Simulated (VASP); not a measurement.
# SbO4 (I4/mmm) in VASP: single point with PBE

Aim: the single point of SbO4 with PBE.

Program: VASP 6.6.1. These are calculated values, not measurements. Logs are shortened: lines on timing, memory, paths and dates and some standing lists are left out, and cuts for length are marked.

**1. The cell of the first run**

Symmetry: I4/mmm, No. 139, tetragonal system. Conventional cell: a = 4.063 Å, b = 4.063 Å, c = 7.541 Å, α = 90.00°, β = 90.00°, γ = 90.00°. Sb (site symmetry 4/mmm) has 8 O at 2.35 Å within 3.1 Å. O (site symmetry 2mm) has 1 O at 1.40 Å within 1.9 Å.

The cell was generated, and may not be a known phase.

**2. Single point, PBE**

INCAR reads:

```
ALGO = Normal ; EDIFF = 1E-6
ENCUT = 600 ; GGA = PE
GGA_COMPAT = False ; ISIF = 2
ISMEAR = 0 ; LASPH = True
LCHARG = False ; LREAL = False
LWAVE = False ; NBANDS = 22
NELM = 120 ; PREC = Accurate
SIGMA = 0.2
```

KPOINTS reads:

```
k-points
0
Gamma
  5 5 5
```

POSCAR reads:

```
SbO4
1.0
   -2.0314036937      2.0314036937      3.7703525871
    2.0314036937     -2.0314036937      3.7703525871
    2.0314036937      2.0314036937     -3.7703525871
Sb O
1 4
Direct
    0.0000000000      0.0000000000      0.0000000000
    0.6570801794      0.1570801794      0.5000000000
    0.1570801794      0.6570801794      0.5000000000
    0.3429198206      0.8429198206      0.5000000000
    0.8429198206      0.3429198206      0.5000000000
```

Potentials or basis: VASP PAW PBE potentials, release 64 (Sb, O).

On the command line:

```
> cat potpaw_PBE.64/Sb/POTCAR potpaw_PBE.64/O/POTCAR > POTCAR
> mpirun -np 1 vasp_std > vasp.out
```

OUTCAR:

```text
EDIFF = 1E-6
   ENCUT = 600
   GGA = PE
   ISIF = 2
   ISMEAR = 0
   LASPH = True
   LREAL = False
   NELM = 120
   PREC = Accurate

 ion  position               nearest neighbor table
   1  0.000  0.000  0.000-   2 2.35   3 2.35   4 2.35   5 2.35   2 2.35   3 2.35   5 2.35   4 2.35

   2  0.657  0.157  0.500-   5 1.40   1 2.35   1 2.35
   3  0.157  0.657  0.500-   4 1.40   1 2.35   1 2.35
   4  0.343  0.843  0.500-   3 1.40   1 2.35   1 2.35
   5  0.843  0.343  0.500-   2 1.40   1 2.35   1 2.35

  LATTYP: Found a body centered tetragonal cell.
 ALAT       =     4.0628073874
 C/A-ratio  =     1.8560331454

  Lattice vectors:

 A1 = (  -2.0314036937,   2.0314036937,   3.7703525871)
 A2 = (   2.0314036937,  -2.0314036937,   3.7703525871)
 A3 = (   2.0314036937,   2.0314036937,  -3.7703525871)

Analysis of symmetry for initial positions (statically):
=====================================================================
 Subroutine PRICEL returns:
 Original cell was already a primitive cell.

 Routine SETGRP: Setting up the symmetry group for a
 body centered tetragonal supercell.

 Subroutine GETGRP returns: Found 16 space group operations
 (whereof 16 operations were pure point group operations)
 out of a pool of 16 trial point group operations.

The static configuration has the point symmetry D_4h.

Analysis of symmetry for dynamics (positions and initial velocities):
=====================================================================
 Subroutine PRICEL returns:
 Original cell was already a primitive cell.

 Routine SETGRP: Setting up the symmetry group for a
 body centered tetragonal supercell.

 Subroutine GETGRP returns: Found 16 space group operations
 (whereof 16 operations were pure point group operations)
 out of a pool of 16 trial point group operations.

The dynamic configuration has the point symmetry D_4h.

 Subroutine INISYM returns: Found 16 space group operations
 (whereof 16 operations are pure point group operations),
 and found     1 'primitive' translations

----------------------------------------------------------------------------------------

                                     Primitive cell

  volume of cell :      62.2350

[... 83 lines left out ...]
   LSORBIT =      F    spin-orbit coupling
   LASPH  =      T    aspherical Exc in radial PAW
   ENCUT  =  600.0 eV  44.10 Ry    6.64 a.u.   9.47  9.47  9.47*2*pi/ulx,y,z
   NELM   =    120;   NELMIN=  2; NELMDL= -5     # of ELM steps
   EDIFF  = 0.1E-05   stopping-criterion for ELM
   LREAL  =      F    real-space projection
   EDIFFG = 0.1E-04   stopping-criterion for IOM
   NSW    =      0    number of steps for IOM
   IBRION =     -1    ionic relax: 0-MD 1-quasi-New 2-CG
   NFREE  =      0    steps in history (QN), initial steepest desc. (CG)
   ISIF   =      2    stress and relaxation
   ISYM   =      2    0-nonsym 1-usesym 2-fastsym
   POTIM  = 0.5000    time-step for ionic-motion
   TEBEG  =    0.0;   TEEND  =   0.0 temperature during run
   PSTRESS=    0.0 pullay stress
   NELECT =      29.0000    total number of electrons
   NUPDOWN=      -1.0000    fix difference up-down
   EMIN   =  10.00;   EMAX   =-10.00  energy-range for DOS
   EFERMI =   0.00;   METHOD = LEGACY
   ISMEAR =     0;   SIGMA  =   0.20  broadening in eV -4-tet -1-fermi 0-gaus
   EFERMI_NEDOS =   21; number of points for ismear=-14 and -15
   IALGO  =     38    algorithm
   IMIX   =      4    mixing-type and parameters
     AMIX     =   0.40;   BMIX     =  1.00
     AMIX_MAG =   1.60;   BMIX_MAG =  1.00
  volume/ion in A,a.u.               =      12.45        84.00
  Fermi-wavevector in a.u.,A,eV,Ry     =   1.269198  2.398436 21.917127  1.610863
  Thomas-Fermi vector in A             =   2.402252
   LORBIT       =      0    0 simple, 1 ext, 2 COOP (PROOUT), +10 PAW based schemes
   GGA     = PE    functional components
   LHFCALC =     F    Hartree Fock is set to
   AEXX    =    0.0000 exact exchange contribution
   IVDW    =     0    specifies the selected vdW correction
   LEPSILON=     F    determine dielectric tensor
   LRPA    =     F    only Hartree local field effects (RPA)
 non-spin polarized calculation
 Gauss-broadening in eV      SIGMA  =   0.20
  energy-cutoff  :      600.00
  volume of cell :       62.23
 maximum number of plane-waves:      2092
 NGX is ok and might be reduce to    40

 number of electron      28.9999997 magnetization

 Free energy of the ion-electron system (eV)
  ---------------------------------------------------
  ext. energy  EPLUGINS =         0.00000000
  ---------------------------------------------------
  free energy    TOTEN  =       -25.40352032 eV

  energy without entropy =      -25.35309130  energy(sigma->0) =      -25.37830581

 E-fermi :   4.7688     XC(G=0): -10.1527

 val. band max:        4.7434403605   @ k =  -0.4000   0.4000   0.2000
 cond. band min:       4.7724114089   @ k =  -0.4000   0.2000   0.0000
 fundamental gap:      0.0289710483
 Fermi energy:         4.7687816422

 k-point     1 :       0.0000    0.0000    0.0000
  band No.  band energies     occupation
      1     -18.5661      2.00000
      2     -17.5847      2.00000
      3     -10.8042      2.00000
      4     -10.4286      2.00000
      5      -6.1677      2.00000
      6      -1.2675      2.00000
[... 439 lines left out ...]
     21      12.9418      0.00000
     22      16.0962      0.00000

------------------------ aborting loop because EDIFF is reached ----------------------------------------

  FORCE on cell =-STRESS in cart. coord.  units (eV):
  Direction    XX          YY          ZZ          XY          YZ          ZX
  --------------------------------------------------------------------------------------
  -------------------------------------------------------------------------------------
  Total       -0.4842458     -0.4842458      0.1332087      0.0000000     -0.0000000      0.0000000
  in kB      -12.4664280    -12.4664280      3.4293265      0.0000000     -0.0000000      0.0000000
  external PRESSURE =      -7.1678431 kB  Pullay stress =       0.0000000 kB

 VOLUME and BASIS-vectors are now :
 -----------------------------------------------------------------------------
  energy-cutoff  :      600.00
  volume of cell :       62.23
      direct lattice vectors                 reciprocal lattice vectors
    -2.031403694  2.031403694  3.770352587     0.000000000  0.246135222  0.132613592
     2.031403694 -2.031403694  3.770352587     0.246135222  0.000000000  0.132613592
     2.031403694  2.031403694 -3.770352587     0.246135222  0.246135222  0.000000000

 POSITION                                       TOTAL-FORCE (eV/Angst)
 -----------------------------------------------------------------------------------
      0.00000      0.00000      0.00000        -0.000000     -0.000000     -0.000000
      0.00000      2.03140      1.18450         0.000000     -0.000000     -0.274427
      2.03140      0.00000      1.18450        -0.000000      0.000000     -0.274427
      2.03140      0.00000      2.58586        -0.000000      0.000000      0.274427
      0.00000      2.03140      2.58586         0.000000     -0.000000      0.274427
 -----------------------------------------------------------------------------------
    total drift:                                0.000000     -0.000000     -0.000000

  FREE ENERGIE OF THE ION-ELECTRON SYSTEM (eV)
  ---------------------------------------------------
  free  energy   TOTEN  =       -25.4035203246 eV

  energy  without entropy=      -25.3530913033  energy(sigma->0) =      -25.37830581
```

OSZICAR:

```text
N       E                     dE             d eps       ncg     rms          rms(c)
DAV:   1     0.202262592876E+03    0.20226E+03   -0.15324E+04   792   0.133E+03
DAV:   2    -0.138847668457E+02   -0.21615E+03   -0.20667E+03  1092   0.285E+02
DAV:   3    -0.281383808596E+02   -0.14254E+02   -0.14058E+02   968   0.810E+01
DAV:   4    -0.283006036679E+02   -0.16222E+00   -0.16210E+00   846   0.953E+00
DAV:   5    -0.283025544325E+02   -0.19508E-02   -0.19507E-02   934   0.104E+00    0.119E+01
DAV:   6    -0.255657975437E+02    0.27368E+01   -0.66579E+00   792   0.170E+01    0.525E+00
DAV:   7    -0.254301090221E+02    0.13569E+00   -0.49229E-01   888   0.471E+00    0.241E+00
DAV:   8    -0.254003146052E+02    0.29794E-01   -0.10543E-01   846   0.262E+00    0.693E-01
DAV:   9    -0.254027876772E+02   -0.24731E-02   -0.12894E-02   892   0.772E-01    0.214E-01
DAV:  10    -0.254033881434E+02   -0.60047E-03   -0.88015E-04   834   0.245E-01    0.577E-02
DAV:  11    -0.254035094730E+02   -0.12133E-03   -0.18452E-04   864   0.950E-02    0.179E-02
DAV:  12    -0.254035184846E+02   -0.90116E-05   -0.17151E-05   894   0.300E-02    0.405E-03
DAV:  13    -0.254035199798E+02   -0.14952E-05   -0.16640E-06   802   0.965E-03    0.279E-03
DAV:  14    -0.254035203246E+02   -0.34480E-06   -0.35153E-07   628   0.436E-03
   1 F= -.25403520E+02 E0= -.25378306E+02  d E =-.504290E-01
```

stdout:

```text
POSCAR found type information on POSCAR SbO
 POSCAR found :  2 types and       5 ions
 scaLAPACK will be used
 LDA part: xc-table for (Slater+PW92), standard interpolation
 POSCAR, INCAR and KPOINTS ok, starting setup
 FFT: planning ... GRIDC
 FFT: planning ... GRID_SOFT
 FFT: planning ... GRID
 WAVECAR not read
 entering main loop
```

Wall time 32 s (1 thread of Intel Xeon 8481C, shared host); peak memory 0.24 GiB.

What came out:

| Property | Result |
| --- | --- |
| Free energy | -25.4035 eV |
| Pressure | -0.7 GPa |
| Largest force | 0.274 eV/Å |
| Band gap on the k mesh | zero (an odd number of electrons rules out a gap without spin polarisation) |

Forces in eV/Å, atoms in the order of the input:
```
Sb   0.000  0.000  0.000
O    0.000  0.000 -0.274
O    0.000  0.000 -0.274
O    0.000  0.000  0.274
O    0.000  0.000  0.274
```

Stress tensor (GPa, compression positive):
```
-1.25  0.00  0.00
 0.00 -1.25  0.00
 0.00  0.00  0.34
```

Levels at points of the mesh, in eV from the Fermi level:
| k point | band 13 | band 14 | band 15 | band 16 | band 17 | band 18 |
| --- | --- | --- | --- | --- | --- | --- |
| (0.00, 0.00, 0.00) | -3.22 | -0.13 | -0.13 | 1.92 | 3.80 | 6.52 |

Caveat: spin-orbit coupling is left out, which moves the levels of the heavy elements; an odd number of electrons without spin polarisation forces a metal; a magnetic or distorted state may lie lower.

The gap in the log of VASP goes by the Fermi energy; the results here count the filled bands.